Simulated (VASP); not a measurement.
# Re (Im-3m) in VASP: further runs

The runs below take Re through electric field gradients, with PBE.

Everything below comes from runs of VASP 6.6.1. Logs are shortened: lines on timing, memory, paths and dates and some standing lists are left out, and cuts for length are marked.

## 1. The cell of the first run

Symmetry: Im-3m, No. 229, cubic system. The conventional cell has a = 3.051 Å, b = 3.051 Å, c = 3.051 Å, α = 90.00°, β = 90.00°, γ = 90.00°. Re (site symmetry m-3m) has 14 Re at 2.64 to 3.05 Å within 3.5 Å.

## 2. Electric field gradients, PBE (volume scaled by 0.9405)

INCAR reads:

```
  ALGO = Normal
  EDIFF = 1E-8
  ENCUT = 520
  GGA = PE
  ISIF = 2
  ISMEAR = -1
  LASPH = T
  LCHARG = F
  LEFG = T
  LREAL = F
  LWAVE = F
  NBANDS = 10
  NELM = 80
  PREC = Accurate
  SIGMA = 0.05
```

KPOINTS reads:

```
k-points
0
Gamma
  15 15 15
```

POSCAR reads:

```
Re
1.0
   -1.5255105685      1.5255105685      1.5255105685
    1.5255105685     -1.5255105685      1.5255105685
    1.5255105685      1.5255105685     -1.5255105685
Re
1
Direct
    0.0000000000      0.0000000000      0.0000000000
```

Potentials or basis: VASP PAW PBE potentials, release 64 (Re).

Started as:

```console
cat potpaw_PBE.64/Re/POTCAR > POTCAR
mpirun -np 1 vasp_std > vasp.out
```

OUTCAR:

```text
EDIFF = 1E-8
   ENCUT = 520
   GGA = PE
   ISIF = 2
   ISMEAR = -1
   LASPH = T
   LREAL = F
   NELM = 80
   PREC = Accurate

 ion  position               nearest neighbor table
   1  0.000  0.000  0.000-

  LATTYP: Found a body centered cubic cell.
 ALAT       =     3.0510211370

  Lattice vectors:

 A1 = (  -1.5255105685,   1.5255105685,   1.5255105685)
 A2 = (   1.5255105685,  -1.5255105685,   1.5255105685)
 A3 = (   1.5255105685,   1.5255105685,  -1.5255105685)

Analysis of symmetry for initial positions (statically):
=====================================================================
 Subroutine PRICEL returns:
 Original cell was already a primitive cell.

 Routine SETGRP: Setting up the symmetry group for a
 body centered cubic supercell.

 Subroutine GETGRP returns: Found 48 space group operations
 (whereof 48 operations were pure point group operations)
 out of a pool of 48 trial point group operations.

The static configuration has the point symmetry O_h .

Analysis of symmetry for dynamics (positions and initial velocities):
=====================================================================
 Subroutine PRICEL returns:
 Original cell was already a primitive cell.

 Routine SETGRP: Setting up the symmetry group for a
 body centered cubic supercell.

 Subroutine GETGRP returns: Found 48 space group operations
 (whereof 48 operations were pure point group operations)
 out of a pool of 48 trial point group operations.

The dynamic configuration has the point symmetry O_h .

 Subroutine INISYM returns: Found 48 space group operations
 (whereof 48 operations are pure point group operations),
 and found     1 'primitive' translations

----------------------------------------------------------------------------------------

                                     Primitive cell

  volume of cell :      14.2006

  direct lattice vectors                    reciprocal lattice vectors
    -1.525510569  1.525510569  1.525510569     0.000000000  0.327759119  0.327759119
     1.525510569 -1.525510569  1.525510569     0.327759119  0.000000000  0.327759119
     1.525510569  1.525510569 -1.525510569     0.327759119  0.327759119  0.000000000

[... 112 lines left out ...]
 non-spin polarized calculation
  energy-cutoff  :      520.00
  volume of cell :       14.20
 maximum number of plane-waves:       394
   NGX =  9   NGY =  9   NGZ =  9

 number of electron       7.0000000 magnetization

 Free energy of the ion-electron system (eV)
  ---------------------------------------------------
  ext. energy  EPLUGINS =         0.00000000
  ---------------------------------------------------
  free energy    TOTEN  =       -12.03778828 eV

  energy without entropy =      -12.02680300  energy(sigma->0) =      -12.03229564

 E-fermi :   9.2995     XC(G=0): -13.9298

 val. band max:        9.2682472593   @ k =  -0.4000   0.4000   0.3333
 cond. band min:       9.2995778886   @ k =  -0.2667   0.2667   0.2000
 fundamental gap:      0.0313306293
 Fermi energy:         9.2995039182

 k-point     1 :       0.0000    0.0000    0.0000
  band No.  band energies     occupation
      1      -1.7724      2.00000
      2       6.4449      2.00000
      3       6.4449      2.00000
      4       6.4449      2.00000
      5      10.0960      0.00000
      6      10.0960      0.00000
      7      24.9168      0.00000
      8      24.9168      0.00000
      9      24.9168      0.00000
     10      37.5869      0.00000
[... 287 lines left out ...]
 k-point    24 :       0.4000    0.2000    0.0000
  band No.  band energies     occupation
      1       2.6776      2.00000
      2       4.4142      2.00000
      3       6.7288      2.00000
      4       9.8968      0.00001
      5      11.3842      0.00000
      6      16.8228      0.00000
      7      18.3897      0.00000
      8      22.6143      0.00000
      9      25.9399      0.00000
     10      33.1046      0.00000

 [... further k-points ...]
[... 5 lines left out ...]
  --------------------------------------------------------------------------------------
  -------------------------------------------------------------------------------------
  Total        2.1964208      2.1964208      2.1964208      0.0000000     -0.0000000      0.0000000
  in kB      247.8109416    247.8109416    247.8109416      0.0000000     -0.0000000      0.0000000
  external PRESSURE =     247.8109416 kB  Pullay stress =       0.0000000 kB

 VOLUME and BASIS-vectors are now :
 -----------------------------------------------------------------------------
  energy-cutoff  :      520.00
  volume of cell :       14.20
      direct lattice vectors                 reciprocal lattice vectors
    -1.525510569  1.525510569  1.525510569     0.000000000  0.327759119  0.327759119
     1.525510569 -1.525510569  1.525510569     0.327759119  0.000000000  0.327759119
     1.525510569  1.525510569 -1.525510569     0.327759119  0.327759119  0.000000000

 POSITION                                       TOTAL-FORCE (eV/Angst)
 -----------------------------------------------------------------------------------
      0.00000      0.00000      0.00000        -0.000000      0.000000     -0.000000
 -----------------------------------------------------------------------------------
    total drift:                                0.000000      0.000000      0.000000

  FREE ENERGIE OF THE ION-ELECTRON SYSTEM (eV)
  ---------------------------------------------------
  free  energy   TOTEN  =       -12.0377882754 eV

  energy  without entropy=      -12.0268029988  energy(sigma->0) =      -12.03229564

 Electric field gradients (V/A^2)
---------------------------------------------------------------------
 ion       V_xx      V_yy      V_zz      V_xy      V_xz      V_yz
---------------------------------------------------------------------
   1       0.000     0.000    -0.000    -0.000    -0.000    -0.000
---------------------------------------------------------------------

 Electric field gradients after diagonalization (V/A^2)
 (convention: |V_zz| > |V_xx| > |V_yy|)
----------------------------------------------------------------------
 ion       V_xx      V_yy      V_zz     asymmetry (V_yy - V_xx)/ V_zz
----------------------------------------------------------------------
   1       0.000     0.000    -0.000       0.000
----------------------------------------------------------------------

           NMR quadrupolar parameters

 Cq : quadrupolar parameter    Cq=e*Q*V_zz/h
 eta: asymmetry parameters     (V_yy - V_xx)/ V_zz
 Q  : nuclear electric quadrupole moment in mb (millibarn)
----------------------------------------------------------------------
 ion       Cq(MHz)       eta       Q (mb)
----------------------------------------------------------------------
   1      -0.000       0.000       1.000
----------------------------------------------------------------------
```

stdout:

```text
POSCAR found type information on POSCAR Re
 POSCAR found :  1 types and       1 ions
 scaLAPACK will be used
 LDA part: xc-table for (Slater+PW92), standard interpolation
 POSCAR, INCAR and KPOINTS ok, starting setup
 FFT: planning ... GRIDC
 FFT: planning ... GRID_SOFT
 FFT: planning ... GRID
 WAVECAR not read
 entering main loop
ion   1
```

It took 7.7 s on 1 thread of Intel Xeon 6975P-C (Granite Rapids), shared host; peak memory 0.13 GiB.

What came out:

```
Free energy : -12.0378 eV
Pressure    : 24.8 GPa
```

Caveat: without QUAD_EFG the Cq values of the log hold for a quadrupole moment of 1 mb, not for the nuclei; spin-orbit coupling is left out, which moves the levels of the heavy elements.

## 3. Electric field gradients, PBE (volume scaled by 0.98)

INCAR reads:

```
SYSTEM = Re
PREC = Accurate
ENCUT = 520
EDIFF = 1E-8
ISMEAR = -1
SIGMA = 0.05
LREAL = .False.
LASPH = .True.
NELM = 80
ALGO = Normal
ISIF = 2
LWAVE = .False.
LCHARG = .False.
GGA = PE
LEFG = .True.
NBANDS = 10
```

KPOINTS reads:

```
Automatic mesh
0
Gamma
  15 15 15
  0 0 0
```

POSCAR reads:

```
Re
1.0
   -1.5465749775      1.5465749775      1.5465749775
    1.5465749775     -1.5465749775      1.5465749775
    1.5465749775      1.5465749775     -1.5465749775
Re
1
Direct
    0.0000000000      0.0000000000      0.0000000000
```

Potentials or basis: VASP PAW PBE potentials, release 64 (Re).

Started as:

```console
cat potpaw_PBE.64/Re/POTCAR > POTCAR
mpirun -np 1 vasp_std > vasp.out
```

OUTCAR:

```text
SYSTEM = Re
   PREC = Accurate
   ENCUT = 520
   EDIFF = 1E-8
   ISMEAR = -1
   LREAL = .False.
   LASPH = .True.
   NELM = 80
   ISIF = 2
   GGA = PE

 ion  position               nearest neighbor table
   1  0.000  0.000  0.000-

  LATTYP: Found a body centered cubic cell.
 ALAT       =     3.0931499550

  Lattice vectors:

 A1 = (  -1.5465749775,   1.5465749775,   1.5465749775)
 A2 = (   1.5465749775,  -1.5465749775,   1.5465749775)
 A3 = (   1.5465749775,   1.5465749775,  -1.5465749775)

Analysis of symmetry for initial positions (statically):
=====================================================================
 Subroutine PRICEL returns:
 Original cell was already a primitive cell.

 Routine SETGRP: Setting up the symmetry group for a
 body centered cubic supercell.

 Subroutine GETGRP returns: Found 48 space group operations
 (whereof 48 operations were pure point group operations)
 out of a pool of 48 trial point group operations.

The static configuration has the point symmetry O_h .

Analysis of symmetry for dynamics (positions and initial velocities):
=====================================================================
 Subroutine PRICEL returns:
 Original cell was already a primitive cell.

 Routine SETGRP: Setting up the symmetry group for a
 body centered cubic supercell.

 Subroutine GETGRP returns: Found 48 space group operations
 (whereof 48 operations were pure point group operations)
 out of a pool of 48 trial point group operations.

The dynamic configuration has the point symmetry O_h .

 Subroutine INISYM returns: Found 48 space group operations
 (whereof 48 operations are pure point group operations),
 and found     1 'primitive' translations

----------------------------------------------------------------------------------------

                                     Primitive cell

  volume of cell :      14.7970

  direct lattice vectors                    reciprocal lattice vectors
    -1.546574977  1.546574977  1.546574977     0.000000000  0.323295028  0.323295028
     1.546574977 -1.546574977  1.546574977     0.323295028  0.000000000  0.323295028
     1.546574977  1.546574977 -1.546574977     0.323295028  0.323295028  0.000000000

  length of vectors
     2.678746439  2.678746439  2.678746439     0.457208213  0.457208213  0.457208213

  position of ions in fractional coordinates (direct lattice)
     0.000000000  0.000000000  0.000000000

  ion indices of the primitive-cell ions
   primitive index   ion index
                 1           1

----------------------------------------------------------------------------------------

 KPOINTS: Automatic mesh

Automatic generation of k-mesh.
 Grid dimensions read from file:
 generate k-points for:   15   15   15

 Generating k-lattice:

  Cartesian coordinates                     Fractional coordinates (reciprocal lattice)
     0.000000000  0.021553002  0.021553002     0.066666667  0.000000000  0.000000000
[... 62 lines left out ...]
   NSW    =      0    number of steps for IOM
   IBRION =     -1    ionic relax: 0-MD 1-quasi-New 2-CG
   NFREE  =      0    steps in history (QN), initial steepest desc. (CG)
   ISIF   =      2    stress and relaxation
   ISYM   =      2    0-nonsym 1-usesym 2-fastsym
   POTIM  = 0.5000    time-step for ionic-motion
   TEBEG  =    0.0;   TEEND  =   0.0 temperature during run
   PSTRESS=    0.0 pullay stress
   NELECT =       7.0000    total number of electrons
   NUPDOWN=      -1.0000    fix difference up-down
   EMIN   =  10.00;   EMAX   =-10.00  energy-range for DOS
   EFERMI =   0.00;   METHOD = LEGACY
   ISMEAR =    -1;   SIGMA  =   0.05  broadening in eV -4-tet -1-fermi 0-gaus
   EFERMI_NEDOS =   21; number of points for ismear=-14 and -15
   IALGO  =     38    algorithm
   IMIX   =      4    mixing-type and parameters
     AMIX     =   0.40;   BMIX     =  1.00
     AMIX_MAG =   1.60;   BMIX_MAG =  1.00
  volume/ion in A,a.u.               =      14.80        99.85
  Fermi-wavevector in a.u.,A,eV,Ry     =   1.275606  2.410546 22.138999  1.627171
  Thomas-Fermi vector in A             =   2.408309
   LORBIT       =      0    0 simple, 1 ext, 2 COOP (PROOUT), +10 PAW based schemes
   GGA     = PE    functional components
   LHFCALC =     F    Hartree Fock is set to
   AEXX    =    0.0000 exact exchange contribution
   IVDW    =     0    specifies the selected vdW correction
   LEPSILON=     F    determine dielectric tensor
   LRPA    =     F    only Hartree local field effects (RPA)
 non-spin polarized calculation
  energy-cutoff  :      520.00
  volume of cell :       14.80
 maximum number of plane-waves:       410
   NGX =  9   NGY =  9   NGZ =  9

 number of electron       6.9999999 magnetization

 Free energy of the ion-electron system (eV)
  ---------------------------------------------------
  ext. energy  EPLUGINS =         0.00000000
  ---------------------------------------------------
  free energy    TOTEN  =       -12.09626057 eV

  energy without entropy =      -12.08461360  energy(sigma->0) =      -12.09043709

 E-fermi :   8.7447     XC(G=0): -13.7009

 val. band max:        8.7422628697   @ k =  -0.2667   0.2667   0.2000
 cond. band min:       8.7836534179   @ k =   0.2000   0.0667   0.0000
 fundamental gap:      0.0413905482
 Fermi energy:         8.7446691328

 k-point     1 :       0.0000    0.0000    0.0000
  band No.  band energies     occupation
      1      -2.0024      2.00000
      2       6.0398      2.00000
      3       6.0398      2.00000
      4       6.0398      2.00000
      5       9.5065      0.00000
      6       9.5065      0.00000
      7      24.2911      0.00000
      8      24.2911      0.00000
      9      24.2911      0.00000
     10      36.3620      0.00000
[... 287 lines left out ...]
 k-point    24 :       0.4000    0.2000    0.0000
  band No.  band energies     occupation
      1       2.4324      2.00000
      2       4.1098      2.00000
      3       6.2565      2.00000
      4       9.3034      0.00003
      5      10.6865      0.00000
      6      15.8666      0.00000
      7      17.3368      0.00000
      8      21.6525      0.00000
      9      24.9038      0.00000
     10      32.1023      0.00000

 [... further k-points ...]
[... 5 lines left out ...]
  --------------------------------------------------------------------------------------
  -------------------------------------------------------------------------------------
  Total        0.6537122      0.6537122      0.6537122      0.0000000     -0.0000000      0.0000000
  in kB       70.7822327     70.7822327     70.7822327      0.0000000     -0.0000000      0.0000000
  external PRESSURE =      70.7822327 kB  Pullay stress =       0.0000000 kB

 VOLUME and BASIS-vectors are now :
 -----------------------------------------------------------------------------
  energy-cutoff  :      520.00
  volume of cell :       14.80
      direct lattice vectors                 reciprocal lattice vectors
    -1.546574977  1.546574977  1.546574977     0.000000000  0.323295028  0.323295028
     1.546574977 -1.546574977  1.546574977     0.323295028  0.000000000  0.323295028
     1.546574977  1.546574977 -1.546574977     0.323295028  0.323295028  0.000000000

 POSITION                                       TOTAL-FORCE (eV/Angst)
 -----------------------------------------------------------------------------------
      0.00000      0.00000      0.00000        -0.000000      0.000000      0.000000
 -----------------------------------------------------------------------------------
    total drift:                                0.000000      0.000000      0.000000

  FREE ENERGIE OF THE ION-ELECTRON SYSTEM (eV)
  ---------------------------------------------------
  free  energy   TOTEN  =       -12.0962605680 eV

  energy  without entropy=      -12.0846136040  energy(sigma->0) =      -12.09043709

 Electric field gradients (V/A^2)
---------------------------------------------------------------------
 ion       V_xx      V_yy      V_zz      V_xy      V_xz      V_yz
---------------------------------------------------------------------
   1       0.000     0.000    -0.000    -0.000    -0.000    -0.000
---------------------------------------------------------------------

 Electric field gradients after diagonalization (V/A^2)
 (convention: |V_zz| > |V_xx| > |V_yy|)
----------------------------------------------------------------------
 ion       V_xx      V_yy      V_zz     asymmetry (V_yy - V_xx)/ V_zz
----------------------------------------------------------------------
   1       0.000     0.000    -0.000       0.000
----------------------------------------------------------------------

           NMR quadrupolar parameters

 Cq : quadrupolar parameter    Cq=e*Q*V_zz/h
 eta: asymmetry parameters     (V_yy - V_xx)/ V_zz
 Q  : nuclear electric quadrupole moment in mb (millibarn)
----------------------------------------------------------------------
 ion       Cq(MHz)       eta       Q (mb)
----------------------------------------------------------------------
   1      -0.000       0.000       1.000
----------------------------------------------------------------------
```

OSZICAR:

```text
N       E                     dE             d eps       ncg     rms          rms(c)
DAV:   1     0.561092749773E+01    0.56109E+01   -0.34517E+03  3808   0.774E+02
DAV:   2    -0.124512385494E+02   -0.18062E+02   -0.16935E+02  3720   0.162E+02
DAV:   3    -0.127845202266E+02   -0.33328E+00   -0.32467E+00  3908   0.343E+01
DAV:   4    -0.127865326853E+02   -0.20125E-02   -0.20097E-02  3868   0.127E+00
DAV:   5    -0.127865363780E+02   -0.36926E-05   -0.36906E-05  3492   0.287E-02    0.301E+01
DAV:   6    -0.122792864991E+02    0.50725E+00   -0.42531E-01  3798   0.170E+01    0.126E+01
DAV:   7    -0.121021803081E+02    0.17711E+00   -0.34259E-01  3814   0.146E+01    0.754E-01
DAV:   8    -0.120964662024E+02    0.57141E-02   -0.33470E-03  3682   0.459E-01    0.115E-01
DAV:   9    -0.120962516980E+02    0.21450E-03   -0.25258E-04  3710   0.147E-01    0.197E-02
DAV:  10    -0.120962609459E+02   -0.92479E-05   -0.11211E-05  3690   0.217E-02    0.223E-03
DAV:  11    -0.120962608311E+02    0.11475E-06   -0.96287E-08  2994   0.611E-03    0.242E-03
DAV:  12    -0.120962605703E+02    0.26079E-06   -0.46436E-08  2962   0.693E-03    0.594E-05
DAV:  13    -0.120962605680E+02    0.23592E-08   -0.29467E-10  1774   0.234E-04
   1 F= -.12096261E+02 E0= -.12090437E+02  d E =-.116470E-01
```

Run time: 7.8 s. Hardware: 1 thread of Intel Xeon 6975P-C (Granite Rapids), shared host; peak memory 0.13 GiB.

What came out:

- Free energy: -12.0963 eV
- Pressure: 7.1 GPa

Caveat: without QUAD_EFG the Cq values of the log hold for a quadrupole moment of 1 mb, not for the nuclei; spin-orbit coupling is left out, which moves the levels of the heavy elements.
